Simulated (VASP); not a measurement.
# ZnSi10N16 (a cell with a defect) in VASP: single point with r2SCANh

Aim: the single point of ZnSi10N16 (a cell with a defect) with r2SCANh.

Everything below comes from runs of VASP 6.6.1. Logs are shortened: lines on timing, memory, paths and dates and some standing lists are left out, and cuts for length are marked.

## Step 1: The cell of the first run

The cell holds a defect, 27 atoms: a = 7.663 Å, b = 7.663 Å, c = 5.852 Å, α = 90.00°, β = 90.00°, γ = 120.00°.

## Step 2: Single point, r2SCANh

The input, POSCAR:

```
ZnSi10N16
1.0
    7.6633883300      0.0000000000      0.0000000000
   -3.8316941700      6.6366889800      0.0000000000
    0.0000000000      0.0000000000      5.8522780000
Si Zn N
10 1 16
Direct
    0.2117936100      0.8346864100      0.3813386300
    0.8217111200      0.5828747900      0.1244104000
    0.1845201200      0.4145206400      0.3752906600
    0.5723486400      0.7275881100      0.3735133400
    0.7724988600      0.1553571800      0.1244065300
    0.2117823900      0.8347018900      0.8675133000
    0.8105585900      0.5737608400      0.6244165600
    0.1845508700      0.4145356300      0.8734580400
    0.5723765700      0.7276324800      0.8753019500
    0.7642073700      0.1594747700      0.6244028600
    0.4098273500      0.2388321000      0.1244139300
    0.3202557400      0.6781298200      0.3748848200
    0.6951630100      0.3269033500      0.1243975700
    0.9538376000      0.6533674700      0.3757858700
    0.2550783300      0.9493083000      0.1244443200
    0.6943982700      0.7202726700      0.1244111600
    0.4057432300      0.4125991000      0.3636222100
    0.0418844300      0.3051808300      0.1243650100
    0.6966413100      0.0149363600      0.3744216300
    0.3202707800      0.6781423200      0.8739341500
    0.6787369900      0.3227280500      0.6244058900
    0.9538309400      0.6534011600      0.8730424500
    0.2573464700      0.9543549300      0.6244208200
    0.6851398400      0.7131983800      0.6244084400
    0.4057444100      0.4125730000      0.8851969400
    0.0414314600      0.3096915600      0.6243817700
    0.6966178500      0.0149181000      0.8743805100
```

The input, INCAR.step1:

```
SYSTEM = ZnSi10N16
ALGO = Normal ; EDIFF = 1E-5
ENCUT = 580 ; GGA = PE
GGA_COMPAT = .False. ; ISIF = 2
ISMEAR = -1 ; LASPH = .True.
LREAL = .False. ; LWAVE = .True.
NBANDS = 85 ; NELECT = 136.0
NELM = 120 ; PREC = Accurate
SIGMA = 0.01
```

The input, INCAR.step2:

```
SYSTEM = ZnSi10N16
AEXX = 0.1 ; ALGO = Normal
EDIFF = 1E-6 ; ENCUT = 580
GGA_COMPAT = .False. ; ISIF = 2
ISMEAR = -1 ; ISTART = 1
LASPH = .True. ; LCHARG = .True.
LELF = .True. ; LHFCALC = .True.
LMIXTAU = .True. ; LREAL = .False.
LVHAR = .True. ; LWAVE = .False.
METAGGA = R2SCAN ; NBANDS = 85
NELECT = 136.0 ; NELM = 120
PREC = Accurate ; PRECFOCK = Fast
SIGMA = 0.01
```

The input, KPOINTS:

```
k-points
0
Gamma
  1 1 1
  0 0 0
```

Potentials or basis: VASP PAW PBE potentials, release 64 (Si, Zn, N).

Launch:

```
$ cat potpaw_PBE.64/Si/POTCAR potpaw_PBE.64/Zn/POTCAR potpaw_PBE.64/N/POTCAR > POTCAR
$ cp INCAR.step1 INCAR
$ mpirun -np 1 vasp_gam > vasp.out
$ cp INCAR.step2 INCAR
$ mpirun -np 1 vasp_gam > vasp.out
```

OUTCAR:

```text
SYSTEM = ZnSi10N16
   AEXX = 0.1
   EDIFF = 1E-6
   ENCUT = 580
   ISIF = 2
   ISMEAR = -1
   ISTART = 1
   LASPH = .True.
   LHFCALC = .True.
   LREAL = .False.
   METAGGA = R2SCAN
   NELECT = 136.0
   NELM = 120
   PREC = Accurate
   PRECFOCK = Fast

 ion  position               nearest neighbor table
   1  0.212  0.835  0.381-  23 1.63  15 1.69  14 1.76  12 1.77   6 2.85   6 3.01   2 3.03   7 3.05
                            11 3.08   3 3.12
   2  0.822  0.583  0.124-  13 1.70  22 1.71  14 1.71  16 1.76   7 2.93   7 2.93  11 2.93   4 3.02
                             9 3.02   6 3.03   1 3.03   5 3.10
   3  0.185  0.415  0.375-  17 1.70  12 1.75  26 1.76  18 1.77   4 2.73   8 2.92   8 2.94  11 3.05
                             1 3.12   5 3.13
   4  0.572  0.728  0.374-  24 1.74  16 1.75  12 1.77  19 1.91  17 2.09   3 2.73   9 2.92   9 2.94
                             7 3.01   2 3.02
   5  0.772  0.155  0.124-  13 1.69  19 1.74  27 1.74  18 1.79  10 2.93  10 2.93   2 3.10   3 3.13
                             8 3.13
   6  0.212  0.835  0.868-  23 1.63  15 1.69  22 1.76  20 1.77   1 2.85   1 3.01   2 3.03   7 3.05
                            11 3.07   8 3.12
   7  0.811  0.574  0.624-  21 1.67  22 1.74  14 1.74  24 1.76   2 2.93   2 2.93   4 3.01   9 3.01
                            10 3.01   1 3.05   6 3.05
   8  0.185  0.415  0.873-  25 1.70  20 1.75  26 1.76  18 1.77   9 2.73   3 2.92   3 2.94  11 3.05
                             6 3.12   5 3.13
   9  0.572  0.728  0.875-  24 1.74  16 1.75  20 1.77  27 1.91  25 2.09   8 2.73   4 2.92   4 2.94
                             7 3.01   2 3.02
  10  0.764  0.159  0.624-  21 1.68  19 1.75  27 1.75  26 1.84   5 2.93   5 2.93   7 3.01
  11  0.410  0.239  0.124-  15 1.92  13 1.94  25 1.94  17 1.94   2 2.93   3 3.05   8 3.05   6 3.07
                             1 3.08
  12  0.320  0.678  0.375-   3 1.75   1 1.77   4 1.77
  13  0.695  0.327  0.124-   5 1.69   2 1.70  11 1.94
  14  0.954  0.653  0.376-   2 1.71   7 1.74   1 1.76
  15  0.255  0.949  0.124-   1 1.69   6 1.69  11 1.92
  16  0.694  0.720  0.124-   4 1.75   9 1.75   2 1.76
  17  0.406  0.413  0.364-   3 1.70  11 1.94   4 2.09
  18  0.042  0.305  0.124-   3 1.77   8 1.77   5 1.79
  19  0.697  0.015  0.374-   5 1.74  10 1.75   4 1.91
  20  0.320  0.678  0.874-   8 1.75   6 1.77   9 1.77
  21  0.679  0.323  0.624-   7 1.67  10 1.68
  22  0.954  0.653  0.873-   2 1.71   7 1.74   6 1.76
  23  0.257  0.954  0.624-   6 1.63   1 1.63
  24  0.685  0.713  0.624-   9 1.74   4 1.74   7 1.76
  25  0.406  0.413  0.885-   8 1.70  11 1.94   9 2.09
  26  0.041  0.310  0.624-   3 1.76   8 1.76  10 1.84
  27  0.697  0.015  0.874-   5 1.74  10 1.75   9 1.91

  LATTYP: Found a hexagonal cell.
 ALAT       =     7.6633883300
 C/A-ratio  =     0.7636671597

  Lattice vectors:

 A1 = (   7.6633883300,   0.0000000000,   0.0000000000)
 A2 = (  -3.8316941700,   6.6366889800,   0.0000000000)
 A3 = (   0.0000000000,   0.0000000000,   5.8522780000)

Analysis of symmetry for initial positions (statically):
=====================================================================
 Subroutine PRICEL returns:
 Original cell was already a primitive cell.

 Routine SETGRP: Setting up the symmetry group for a
 hexagonal supercell.

 Subroutine GETGRP returns: Found  1 space group operations
 (whereof  1 operations were pure point group operations)
 out of a pool of 24 trial point group operations.

The static configuration has the point symmetry C_1 .

Analysis of symmetry for dynamics (positions and initial velocities):
=====================================================================
 Subroutine PRICEL returns:
 Original cell was already a primitive cell.

 Routine SETGRP: Setting up the symmetry group for a
 hexagonal supercell.

 Subroutine GETGRP returns: Found  1 space group operations
 (whereof  1 operations were pure point group operations)
 out of a pool of 24 trial point group operations.

The dynamic configuration has the point symmetry C_1 .

 Subroutine INISYM returns: Found  1 space group operations
 (whereof  1 operations are pure point group operations),
 and found     1 'primitive' translations

----------------------------------------------------------------------------------------

                                     Primitive cell

  volume of cell :     297.6441

  direct lattice vectors                    reciprocal lattice vectors
     7.663388330  0.000000000  0.000000000     0.130490582  0.075338772  0.000000000
    -3.831694170  6.636688980  0.000000000     0.000000000  0.150677545  0.000000000
     0.000000000  0.000000000  5.852278000     0.000000000  0.000000000  0.170873632

  length of vectors
     7.663388330  7.663388339  5.852278000     0.150677545  0.150677545  0.170873632

  position of ions in fractional coordinates (direct lattice)
     0.211793610  0.834686410  0.381338630
     0.821711120  0.582874790  0.124410400
     0.184520120  0.414520640  0.375290660
     0.572348640  0.727588110  0.373513340
     0.772498860  0.155357180  0.124406530
     0.211782390  0.834701890  0.867513300
[... 19 lines left out ...]
     0.041431460  0.309691560  0.624381770
     0.696617850  0.014918100  0.874380510

  ion indices of the primitive-cell ions
   primitive index   ion index
                 1           1
                 2           2
                 3           3
                 4           4
                 5           5
                 6           6
[... 19 lines left out ...]
                26          26
                27          27

----------------------------------------------------------------------------------------

 KPOINTS: k-points

Automatic generation of k-mesh.
 Grid dimensions read from file:
 generate k-points for:    1    1    1

 Generating k-lattice:

  Cartesian coordinates                     Fractional coordinates (reciprocal lattice)
     0.130490582  0.075338772  0.000000000     1.000000000  0.000000000  0.000000000
     0.000000000  0.150677545  0.000000000     0.000000000  1.000000000  0.000000000
     0.000000000  0.000000000  0.170873632     0.000000000  0.000000000  1.000000000

  Length of vectors
     0.150677545  0.150677545  0.170873632

  Shift w.r.t. Gamma in fractional coordinates (k-lattice)
     0.000000000  0.000000000  0.000000000

 Subroutine IBZKPT returns following result:
 ===========================================

 Found      1 irreducible k-points:

 Following reciprocal coordinates:
            Coordinates               Weight
  0.000000  0.000000  0.000000      1.000000
   k-points           NKPTS =      1   k-points in BZ     NKDIM =      1   number of bands    NBANDS=     85
   number of dos      NEDOS =    301   number of ions     NIONS =     27
   total plane-waves  NPLWV = 172800
   dimension x,y,z NGX =    60 NGY =   60 NGZ =   48
   dimension x,y,z NGXF=   120 NGYF=  120 NGZF=   96
   ions per type =              10   1  16
   NGX,Y,Z   is equivalent  to a cutoff of  13.02, 13.02, 13.64 a.u.
   NGXF,Y,Z  is equivalent  to a cutoff of  26.03, 26.03, 27.27 a.u.
 SYSTEM =  ZnSi10N16
   PREC   = accura    normal or accurate (medium, high low for compatibility)
   ISTART =      1    job   : 0-new  1-cont  2-samecut
   ICHARG =      0    charge: 1-file 2-atom 10-const
   ISPIN  =      1    spin polarized calculation?
   LNONCOLLINEAR =      F non collinear calculations
   LSORBIT =      F    spin-orbit coupling
   LASPH  =      T    aspherical Exc in radial PAW
   ENCUT  =  580.0 eV  42.63 Ry    6.53 a.u.  15.05 15.05 11.49*2*pi/ulx,y,z
   NELM   =    120;   NELMIN=  2; NELMDL=  0     # of ELM steps
   EDIFF  = 0.1E-05   stopping-criterion for ELM
   LREAL  =      F    real-space projection
   EDIFFG = 0.1E-04   stopping-criterion for IOM
   NSW    =      0    number of steps for IOM
   IBRION =     -1    ionic relax: 0-MD 1-quasi-New 2-CG
   NFREE  =      0    steps in history (QN), initial steepest desc. (CG)
   ISIF   =      2    stress and relaxation
   ISYM   =      3    0-nonsym 1-usesym 2-fastsym
   POTIM  = 0.5000    time-step for ionic-motion
   TEBEG  =    0.0;   TEEND  =   0.0 temperature during run
   PSTRESS=    0.0 pullay stress
   NELECT =     136.0000    total number of electrons
   NUPDOWN=      -1.0000    fix difference up-down
   EMIN   =  10.00;   EMAX   =-10.00  energy-range for DOS
   EFERMI =   0.00;   METHOD = LEGACY
   ISMEAR =    -1;   SIGMA  =   0.01  broadening in eV -4-tet -1-fermi 0-gaus
   EFERMI_NEDOS =   21; number of points for ismear=-14 and -15
   IALGO  =     38    algorithm
   IMIX   =      1    mixing-type and parameters
     AMIX     =   0.40;   BMIX     =  1.00
     AMIX_MAG =   1.60;   BMIX_MAG =  1.00
  volume/ion in A,a.u.               =      11.02        74.39
  Fermi-wavevector in a.u.,A,eV,Ry     =   1.260923  2.382800 21.632283  1.589928
  Thomas-Fermi vector in A             =   2.394409
   LORBIT       =      0    0 simple, 1 ext, 2 COOP (PROOUT), +10 PAW based schemes
   METAGGA = R2SCAN    functional components
   LHFCALC =     T    Hartree Fock is set to
   PRECFOCK=fast      Normal, Fast or Accurate (Low or Medium for compatibility)
   ENCUT4O =  -1.0   cutoff for four orbital integrals eV
   NKREDX  =     1    reduce k-point grid by
   NKREDY  =     1    reduce k-point grid by
   NKREDZ  =     1    reduce k-point grid by
   AEXX    =    0.1000 exact exchange contribution
   HFSCREEN=    0.0000 screening length (either q_TF or 0.3 A-1)
   HFSCREENC=   0.0000 screening length for correlation (either q_TF or 0.3 A-1)
   ENCUTFOCK=  -1.0 apply spherical cutoff to Coloumb kernel
   IVDW    =     0    specifies the selected vdW correction
   LEPSILON=     F    determine dielectric tensor
   LRPA    =     F    only Hartree local field effects (RPA)
 non-spin polarized calculation
  energy-cutoff  :      580.00
  volume of cell :      297.64
 maximum number of plane-waves:      4704
  NGX = 32; NGY = 32; NGZ = 24

 number of electron     135.9999984 magnetization

 Free energy of the ion-electron system (eV)
  ---------------------------------------------------
  ext. energy  EPLUGINS =         0.00000000
  ---------------------------------------------------
  free energy    TOTEN  =      -252.90186847 eV

  energy without entropy =     -252.90186847  energy(sigma->0) =     -252.90186847

 E-fermi :   5.4174     XC(G=0): -10.2922

 val. band max:        5.1691204027   @ k =   0.0000   0.0000   0.0000
 cond. band min:       6.2368566019   @ k =   0.0000   0.0000   0.0000
 fundamental gap:      1.0677361992
 Fermi energy:         5.4173816439

 k-point     1 :       0.0000    0.0000    0.0000
  band No.  band energies     occupation
      1     -14.7165      2.00000
      2     -13.4206      2.00000
      3     -12.9014      2.00000
      4     -12.7385      2.00000
      5     -12.5404      2.00000
      6     -12.0891      2.00000
[... 72 lines left out ...]
     79      12.3419      0.00000
     80      12.6856      0.00000
 [bands above 80 left out]

------------------------ aborting loop because EDIFF is reached ----------------------------------------

  FORCE on cell =-STRESS in cart. coord.  units (eV):
  Direction    XX          YY          ZZ          XY          YZ          ZX
  --------------------------------------------------------------------------------------
  -------------------------------------------------------------------------------------
  Total       37.0219322     27.6449719     42.8043622     -1.7198531     -0.0068828     -0.0005242
  in kB      199.2839929    148.8090996    230.4100223     -9.2577336     -0.0370493     -0.0028214
  external PRESSURE =     192.8343716 kB  Pullay stress =       0.0000000 kB

 VOLUME and BASIS-vectors are now :
 -----------------------------------------------------------------------------
  energy-cutoff  :      580.00
  volume of cell :      297.64
      direct lattice vectors                 reciprocal lattice vectors
     7.663388330  0.000000000  0.000000000     0.130490582  0.075338772  0.000000000
    -3.831694170  6.636688980  0.000000000     0.000000000  0.150677545  0.000000000
     0.000000000  0.000000000  5.852278000     0.000000000  0.000000000  0.170873632

 POSITION                                       TOTAL-FORCE (eV/Angst)
 -----------------------------------------------------------------------------------
     -1.57521      5.53955      2.23170        -0.023410     -0.093591      0.012198
      4.06369      3.86836      0.72808         0.120943     -0.116846      0.001267
     -0.17427      2.75104      2.19631        -0.020234      0.150180      0.020177
      1.59823      4.82878      2.18590        -0.008716      0.168977      0.035334
      5.32468      1.03106      0.72806        -0.203472      0.092106     -0.001459
     -1.57535      5.53966      5.07693        -0.020120     -0.093873     -0.009929
[... 19 lines left out ...]
     -0.86914      2.05533      3.65406         0.076334      0.190606      0.000624
      5.28129      0.09901      5.11712         0.062728      0.165039      0.021923
 -----------------------------------------------------------------------------------
    total drift:                                0.008540      0.006886     -0.005359

  FREE ENERGIE OF THE ION-ELECTRON SYSTEM (eV)
  ---------------------------------------------------
  free  energy   TOTEN  =      -252.9018684742 eV

  energy  without entropy=     -252.9018684742  energy(sigma->0) =     -252.90186847
```

Run time: 8.3 min. Hardware: 1 thread of Intel Xeon (Emerald Rapids), shared host; peak memory 0.52 GiB.

What came out:

| Quantity | Value |
| --- | --- |
| Free energy | -252.9019 eV |
| Largest force | 0.441 eV/Å |

Forces on the atoms (eV/Å):
```
Si  -0.023 -0.094  0.012
Si   0.121 -0.117  0.001
Si  -0.020  0.150  0.020
Si  -0.009  0.169  0.035
Si  -0.203  0.092 -0.001
Si  -0.020 -0.094 -0.010
Si   0.067 -0.106 -0.001
Si  -0.022  0.149 -0.019
Si  -0.009  0.169 -0.035
Si  -0.192  0.034  0.000
Zn   0.195  0.008 -0.004
N    0.093 -0.182 -0.011
N    0.153  0.154  0.000
N   -0.057  0.045 -0.019
N    0.052 -0.184 -0.004
N   -0.175 -0.280  0.000
N   -0.277 -0.021 -0.072
N    0.073  0.176  0.002
N    0.062  0.163 -0.020
N    0.092 -0.183  0.011
N    0.376  0.231  0.001
N   -0.056  0.044  0.020
N    0.071 -0.423  0.001
N   -0.152 -0.236  0.000
N   -0.277 -0.020  0.070
N    0.076  0.191  0.001
N    0.063  0.165  0.022
```

Levels at points of the mesh, in eV from the Fermi level:
```csv
k point,band 65,band 66,band 67,band 68,band 69,band 70,band 71,band 72
"(0.00, 0.00, 0.00)",-1.04,-0.81,-0.29,-0.25,0.82,4.65,5.09,5.11
```

Caveat: the k points lie up to 1.07 Å⁻¹ apart, too coarse for converged energies, forces and pressures; the cell carries a net charge on a neutralising background, which shifts energy and pressure; the cell is charged against a uniform background, so pressure and absolute levels hang on convention; the PAW data sets were made with another functional, which shifts forces and pressure a little.
